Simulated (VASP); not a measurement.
Input of a VASP 6.6.1 run:

Contents of INCAR:

```
PREC = Accurate
ENCUT = 500
EDIFF = 1E-7
ISMEAR = 0
SIGMA = 0.1
LREAL = False
LASPH = True
NELM = 120
ALGO = Normal
ISIF = 3
LWAVE = False
LCHARG = False
GGA = PE
IBRION = 2
NSW = 90
EDIFFG = -0.04
GGA_COMPAT = False
NELMIN = 4
```

File KPOINTS:

```
regular mesh
0
Gamma
  4 4 4
```

The input POSCAR:

```
Hf2Si
1.0
    0.0000000000      3.7934873300      3.7934873300
    3.7934873300      0.0000000000      3.7934873300
    3.7934873300      3.7934873300      0.0000000000
Hf Si
4 2
Direct
    0.1250000000      0.1250000000      0.1250000000
    0.6250000000      0.1250000000      0.1250000000
    0.1250000000      0.1250000000      0.6250000000
    0.1250000000      0.6250000000      0.1250000000
    0.5000000000      0.5000000000      0.5000000000
    0.7500000000      0.7500000000      0.7500000000
```

Potentials or basis: VASP PAW PBE potentials, release 64 (Hf_pv, Si).

Command:

```bash
$ cat potpaw_PBE.64/Hf_pv/POTCAR potpaw_PBE.64/Si/POTCAR > POTCAR
$ mpirun -np 1 vasp_std > vasp.out
```

Q: Predict the band gap on the k mesh.

A: Zero (bands 24 and 25 overlap by 0.61 eV).

Q: Predict the relaxed cell.

A: a = 5.594 Å, b = 5.594 Å, c = 5.594 Å, α = 60.00°, β = 60.00°, γ = 60.00°.

The path:
```csv
step,energy change (eV),largest force (eV/Å),pressure (GPa),volume (Å³)
1,0.0000,0.0000,13.69,109.18
2,-0.3078,0.0000,-5.95,135.64
3,-0.5423,0.0000,0.04,123.78
```

Caveat: spin-orbit coupling is left out, which moves the levels of the heavy elements.

Cost: the PBE cell relaxation behind this (6 atoms in its input) needed 50 s of wall time on one MPI rank of Intel Xeon 6975P-C (Granite Rapids). The host was shared with other jobs.
